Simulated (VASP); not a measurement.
Tm3BF:

```
Tm B F
1.0
    -4.94554   -0.04932   -0.02815
    -0.02883    0.09909   -4.93124
    -0.09864   -9.88241    0.19349
Tm B F
6 2 2
Cartesian
  -2.5534 -9.9296 0.1566
  -2.4804 -5.0128 0.0611
  -2.5101 -7.4110 -2.3088
  -2.5939 -2.4630 -2.3597
  -4.9914 -7.4598 0.1481
  -5.0256 -2.4886 0.0653
  -2.4982 -7.4017 0.0908
  -2.4689 -2.4504 -0.0250
  -0.0954 -4.8915 0.1084
  -0.0325 -0.0511 -0.0413
```

- Program: VASP 6.6.1
- Task: relaxation of cell and atoms
- Functional: PBE
- Potentials or basis: VASP PAW PBE potentials, release 64 (Tm_3, B, F), 4f in core
- Cutoff: 600 eV
- k mesh: 4 × 4 × 2
- Occupations: gaussian, width 0.2 eV
- Spin: no spin polarisation

At the start: pressure 1.3 GPa; volume 24.09 Å³/atom.

Task: Where does the relaxation end?

Result: Over 15 steps the energy falls by 25.0 meV/atom and the volume is 24.55 Å³/atom (+1.9 %); space group P1 (No. 1, to 0.1 Å) before, P4/mmm (No. 123, to 0.1 Å).

The path:
```csv
step,energy change (eV),largest force (eV/Å),pressure (GPa),volume (Å³)
1,0.0000,0.9393,1.28,240.88
2,-0.1913,0.3681,-0.43,247.58
3,-0.2015,0.2406,-0.88,249.70
4,-0.2276,0.1539,0.12,245.47
5,-0.2280,0.1513,0.24,244.94
6,-0.2374,0.1127,0.11,245.26
7,-0.2395,0.0854,0.01,245.50
8,-0.2431,0.0610,-0.02,245.65
9,-0.2451,0.0871,-0.05,245.87
10,-0.2473,0.0498,0.03,245.51
11,-0.2482,0.0660,0.16,244.90
12,-0.2483,0.0605,0.12,245.07
13,-0.2490,0.0329,-0.15,246.13
14,-0.2491,0.0396,-0.08,245.85
15,-0.2497,0.0205,-0.01,245.54
```

Final structure:
```
Tm B F
1.0
    -4.92927    0.00100   -0.00102
    -0.00061    0.00062   -5.05257
     0.00273   -9.85869    0.00386
Tm B F
6 2 2
Direct
  0.49709 0.00100 0.99992
  0.49712 0.99992 0.50004
  0.50016 0.50030 0.74976
  0.50142 0.49987 0.24988
  0.99901 0.00056 0.74981
  0.99981 0.99961 0.24989
  0.49989 0.99994 0.74993
  0.50051 0.99915 0.24998
  0.00274 0.99952 0.50082
  0.00226 0.00013 0.99997
```

Caveat: the run has no spin polarisation.

Cost: the PBE cell relaxation behind this (10 atoms in its input) needed 34 min on one MPI rank of AMD EPYC 9R45 (Zen 5). The command was `mpirun -np 1 vasp_std > vasp.out`. The host was shared with other jobs.
